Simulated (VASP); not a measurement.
# GaN (P6_3mc) in VASP: a series of runs

The runs below take GaN through elastic constants, dielectric tensor, with PBE, PBEsol.

Everything below comes from runs of VASP 6.6.1. Logs are shortened: lines on timing, memory, paths and dates and some standing lists are left out, and cuts for length are marked.

### 1 The cell of the first run

Symmetry: P6_3mc, No. 186, hexagonal system. The conventional cell has a = 3.180 Å, b = 3.180 Å, c = 5.166 Å, α = 90.00°, β = 90.00°, γ = 120.00°. Ga (site symmetry 3m) has 4 N at 1.94 to 1.95 Å within 2.6 Å. Within 2.6 Å of N (site symmetry 3m) lie 4 Ga at 1.94 to 1.95 Å.

### 2 Elastic constants, PBE

Contents of INCAR:

```
ALGO = Normal ; EDIFF = 1E-8
ENCUT = 600 ; GGA = PE
IBRION = 6 ; ISIF = 3
ISMEAR = 0 ; LASPH = True
LCHARG = True ; LREAL = False
LWAVE = False ; NBANDS = 26
NELM = 60 ; NFREE = 2
NSW = 1 ; POTIM = 0.015
PREC = Accurate ; SIGMA = 0.01
```

Contents of KPOINTS:

```
k-points
0
Gamma
  7 7 4
```

Contents of POSCAR:

```
GaN
1.0
    3.1800000000      0.0000000000      0.0000000000
   -1.5900000000      2.7539607840      0.0000000000
    0.0000000000      0.0000000000      5.1660000000
Ga N
2 2
Direct
    0.6666666667      0.3333333333      0.5000000000
    0.3333333333      0.6666666667      0.0000000000
    0.6666666667      0.3333333333      0.8750000000
    0.3333333333      0.6666666667      0.3750000000
```

Potentials or basis: VASP PAW PBE potentials, release 64 (Ga_d, N).

Run with:

```sh
> cat potpaw_PBE.64/Ga_d/POTCAR potpaw_PBE.64/N/POTCAR > POTCAR
> mpirun -np 1 vasp_std > vasp.out
```

OUTCAR:

```text
EDIFF = 1E-8
   ENCUT = 600
   GGA = PE
   IBRION = 6
   ISIF = 3
   ISMEAR = 0
   LASPH = True
   LREAL = False
   NELM = 60
   NFREE = 2
   NSW = 1
   POTIM = 0.015
   PREC = Accurate

 ion  position               nearest neighbor table
   1  0.667  0.333  0.500-   3 1.94   4 1.95   4 1.95   4 1.95
   2  0.333  0.667  0.000-   4 1.94   3 1.95   3 1.95   3 1.95
   3  0.667  0.333  0.875-   1 1.94   2 1.95   2 1.95   2 1.95
   4  0.333  0.667  0.375-   2 1.94   1 1.95   1 1.95   1 1.95

  LATTYP: Found a hexagonal cell.
 ALAT       =     3.1800000000
 C/A-ratio  =     1.6245283019

  Lattice vectors:

 A1 = (   3.1800000000,   0.0000000000,   0.0000000000)
 A2 = (  -1.5900000000,   2.7539607840,   0.0000000000)
 A3 = (   0.0000000000,   0.0000000000,   5.1660000000)

Analysis of symmetry for initial positions (statically):
=====================================================================
 Subroutine PRICEL returns:
 Original cell was already a primitive cell.

 Routine SETGRP: Setting up the symmetry group for a
 hexagonal supercell.

 Subroutine GETGRP returns: Found 12 space group operations
 (whereof  6 operations were pure point group operations)
 out of a pool of 24 trial point group operations.

The static configuration has the point symmetry C_3v.
 The point group associated with its full space group is C_6v.

Analysis of symmetry for dynamics (positions and initial velocities):
=====================================================================
 Subroutine PRICEL returns:
 Original cell was already a primitive cell.

 Routine SETGRP: Setting up the symmetry group for a
 hexagonal supercell.
[... 370 lines left out ...]
      1     -10.6386      2.00000
      2      -9.6747      2.00000
      3      -8.0279      2.00000
      4      -8.0028      2.00000
      5      -8.0028      2.00000
      6      -7.9360      2.00000
[... 685 lines left out ...]
     25      18.5726      0.00000
     26      18.6200      0.00000

 [... further k-points ...]

------------------------ aborting loop because EDIFF is reached ----------------------------------------

  FORCE on cell =-STRESS in cart. coord.  units (eV):
  Direction    XX          YY          ZZ          XY          YZ          ZX
  --------------------------------------------------------------------------------------
  -------------------------------------------------------------------------------------
  Total        1.7404800      1.7404800      2.6142211     -0.0000000      0.0000000      0.0000000
  in kB       61.6368372     61.6368372     92.5792441     -0.0000000      0.0000000      0.0000000
  external PRESSURE =      71.9509728 kB  Pullay stress =       0.0000000 kB
[... 19 lines left out ...]
  FREE ENERGIE OF THE ION-ELECTRON SYSTEM (eV)
  ---------------------------------------------------
  free  energy   TOTEN  =       -24.2825021276 eV

  energy  without entropy=      -24.2825021276  energy(sigma->0) =      -24.28250213

 INTERNAL STRAIN TENSORS FROM STRAINED CELLS
 ============================================

 INTERNAL STRAIN TENSOR FOR ION    1 for displacements in x,y,z  (eV/Angst):
          X           Y           Z          XY          YZ          ZX
  --------------------------------------------------------------------------------
  x     0.00000    -0.00000     0.00000     8.27918    -0.00000    -5.78086
  y     8.31531    -8.34114     0.00000    -0.00000    -5.63959    -0.00013
  z    -5.56428    -5.57101    11.98020    -0.00066    -0.00187     0.00000

 INTERNAL STRAIN TENSORS FROM DISPLACED ATOMS
 ============================================

 INTERNAL STRAIN TENSOR FOR ION    1 for displacements in x,y,z  (eV/Angst):
          X           Y           Z          XY          YZ          ZX
  --------------------------------------------------------------------------------
  x     0.00000     0.00000     0.00000     8.29007     0.00000    -5.77604
  y     8.29007    -8.29007     0.00000     0.00000    -5.77602     0.00000
  z    -5.52625    -5.52625    11.79848     0.00000     0.00000     0.00000

 INTERNAL STRAIN TENSOR FOR ION    4 for displacements in x,y,z  (eV/Angst):
          X           Y           Z          XY          YZ          ZX
  --------------------------------------------------------------------------------
  x     0.00000     0.00000     0.00000    -9.69033    -0.00000     5.78135
  y    -9.69033     9.69033     0.00000    -0.00000     5.78133     0.00000
  z     5.55552     5.55552   -11.77909     0.00000     0.00000     0.00000

 Eigenvectors and eigenvalues of the dynamical matrix
 ----------------------------------------------------

   1 f  =   20.966244 THz   131.734794 2PiTHz  699.358611 cm-1    86.709378 meV
             X         Y         Z           dx          dy          dz
      1.590000  0.917987  2.583000     0.000000    0.000000    0.052892
     -0.000000  1.835974  0.000000     0.000000    0.000000   -0.052892
      1.590000  0.917987  4.520250     0.000000    0.000000   -0.705126
     -0.000000  1.835974  1.937250    -0.000000   -0.000000    0.705126
[... 71 lines left out ...]
  12 f/i=    0.002899 THz     0.018214 2PiTHz    0.096695 cm-1     0.011989 meV
             X         Y         Z           dx          dy          dz
      1.590000  0.917987  2.583000     0.000000   -0.000000    0.645331
     -0.000000  1.835974  0.000000     0.000000   -0.000000    0.645331
      1.590000  0.917987  4.520250     0.000000   -0.000000    0.289046
     -0.000000  1.835974  1.937250     0.000000   -0.000000    0.289046

--------------------------------------------------------------------------------------------------------

 ELASTIC MODULI CONTR FROM IONIC RELAXATION (kBar)
 Direction    XX          YY          ZZ          XY          YZ          ZX
 --------------------------------------------------------------------------------
 XX        -653.4809    311.7421    363.5413     -0.0000      0.0000     -0.0000
 YY         311.7421   -653.4809    363.5413      0.0000     -0.0000      0.0000
 ZZ         363.5413    363.5413   -773.4695     -0.0000      0.0000      0.0000
 XY          -0.0000      0.0000     -0.0000   -482.6115      0.0000      0.0000
 YZ           0.0000     -0.0000      0.0000      0.0000   -186.7419     -0.0000
 ZX          -0.0000      0.0000      0.0000      0.0000     -0.0000   -186.7435
 --------------------------------------------------------------------------------

 TOTAL ELASTIC MODULI (kBar)
 Direction    XX          YY          ZZ          XY          YZ          ZX
 --------------------------------------------------------------------------------
 XX        3461.0870   1339.2964    991.6545     -0.0000      0.0000     -0.0000
 YY        1339.2964   3461.0870    991.6545      0.0000     -0.0000      0.0000
 ZZ         991.6545    991.6545   3951.9071     -0.0000      0.0000      0.0000
 XY          -0.0000      0.0000     -0.0000   1060.8953      0.0000      0.0000
 YZ           0.0000     -0.0000      0.0000      0.0000    891.6663     -0.0000
 ZX          -0.0000      0.0000      0.0000      0.0000     -0.0000    891.6643
 --------------------------------------------------------------------------------
```

stdout:

```text
POSCAR found type information on POSCAR GaN
 POSCAR found :  2 types and       4 ions
 scaLAPACK will be used
 LDA part: xc-table for (Slater+PW92), standard interpolation
 POSCAR, INCAR and KPOINTS ok, starting setup
 FFT: planning ... GRIDC
 FFT: planning ... GRID_SOFT
 FFT: planning ... GRID
 WAVECAR not read
 entering main loop
 Found     4 degrees of freedom:
 Adding 6 more for cell shape distortion
 Finite differences POTIM= 0.01500 DOF=  10
 bond charge predicted
 Finite differences progress:
 bond charge predicted
 Finite differences progress:
 bond charge predicted
 Finite differences progress:
 bond charge predicted
 Finite differences progress:
 bond charge predicted
 Finite differences progress:
 bond charge predicted
 Finite differences progress:
 bond charge predicted
 Finite differences progress:
 bond charge predicted
 Finite differences progress:
 bond charge predicted
 Finite differences progress:
 bond charge predicted
 Finite differences progress:
 bond charge predicted
 Finite differences progress:
 bond charge predicted
 Finite differences progress:
 bond charge predicted
 Finite differences progress:
 bond charge predicted
 Finite differences progress:
 bond charge predicted
 Finite differences progress:
 bond charge predicted
 Finite differences progress:
 bond charge predicted
 Finite differences progress:
 bond charge predicted
 Finite differences progress:
 bond charge predicted
 Finite differences progress:
 bond charge predicted
 Finite differences progress:
```

Wall time 15 min (1 thread of AMD EPYC 9R45 (Zen 5), shared host); peak memory 0.33 GiB.

What came out:

```
Voigt bulk modulus                                      : 202 GPa
Highest phonon frequency at Γ, LO-TO splitting left out : 699 cm⁻¹
```

Phonon frequencies in cm⁻¹ (negative: imaginary):
```
              q point                                frequencies
(0.000, 0.000, 0.000)  0 0 0 133 133 336 543 543 545 555 555 699
```

Elastic tensor in Voigt notation (GPa, in the Cartesian axes of the cell as first typed):
```
353 140 107   0   0   0
140 353 107   0   0   0
107 107 404   0   0   0
  0   0   0  89   0   0
  0   0   0   0  89   0
  0   0   0   0   0 106
```

Clamped-ion elastic tensor (GPa):
```
418 109  70   0   0   0
109 418  70   0   0   0
 70  70 481   0   0   0
  0   0   0 108   0   0
  0   0   0   0 108   0
  0   0   0   0   0 154
```

Note on the elastic constants: the pressures along x, y and z are 6.5, 6.5 and 8.6 GPa, from OUTCAR's first "in kB" line. That line isn't among those quoted here. VASP's IBRION = 6 tables leave the pressure out of the nine constants of the upper-left block (C11, C12, …, C33). This is a convention, and it matters only for a stressed cell: the moduli and the test of stability need the slopes of stress against strain, which include it. So each of those nine had the mean of the pressures along its two axes added, and the others, such as C44, are unchanged. For a stress that isn't hydrostatic this is approximate, and the constants may still be off by about 2.1 GPa. That makes C11 353 GPa in place of 346, and the Voigt bulk modulus 202 GPa in place of 195. The table in the OUTCAR excerpt is as VASP printed it.

Caveat: the cell is under stress, which shifts elastic constants.

[end of part 1 of 2]
